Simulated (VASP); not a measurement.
A run of VASP 6.6.1:

INCAR

```
SYSTEM = CoGeF4
  PREC = Accurate
  ENCUT = 600
  EDIFF = 1E-6
  ISMEAR = 0
  SIGMA = 0.1
  LREAL = .False.
  LASPH = .True.
  NELM = 150
  ALGO = Normal
  ISIF = 3
  LWAVE = .False.
  LCHARG = .False.
  ISPIN = 2
  MAGMOM = 2.39 0 0.26 0.26 0.26 0.26
  LORBIT = 11
  LMAXMIX = 4
  GGA = PE
  IBRION = 2
  NSW = 100
  EDIFFG = -0.01
  KPAR = 2
```

The input KPOINTS:

```
regular mesh
0
Gamma
  10 10 10
  0 0 0
```

File POSCAR:

```
CoGeF4
1.0
    0.0000000000      3.2125461875      3.2125461875
    3.2125461875      0.0000000000      3.2125461875
    3.2125461875      3.2125461875      0.0000000000
Co Ge F
1 1 4
Direct
    0.0000000000      0.0000000000      0.0000000000
    0.7500000000      0.7500000000      0.7500000000
    0.3750000000      0.8750000000      0.3750000000
    0.3750000000      0.3750000000      0.8750000000
    0.3750000000      0.3750000000      0.3750000000
    0.8750000000      0.3750000000      0.3750000000
```

Potentials or basis: VASP PAW PBE potentials, release 64 (Co, Ge_d, F).

The run is started by

```sh
$ cat potpaw_PBE.64/Co/POTCAR potpaw_PBE.64/Ge_d/POTCAR potpaw_PBE.64/F/POTCAR > POTCAR
$ mpirun -np 2 vasp_std > vasp.out
```

Hardware: 2 MPI ranks on Intel(R) Xeon(R) 6975P-C (Granite Rapids), with other jobs on the host.

Question: How long does it take, and how much memory?

Answer: It took 3.7 min on 2 MPI ranks on Intel(R) Xeon(R) 6975P-C (Granite Rapids), with other jobs on the host, peak memory 0.37 GiB a rank. Counts: scf iterations 64, k points 47, ion steps 5.
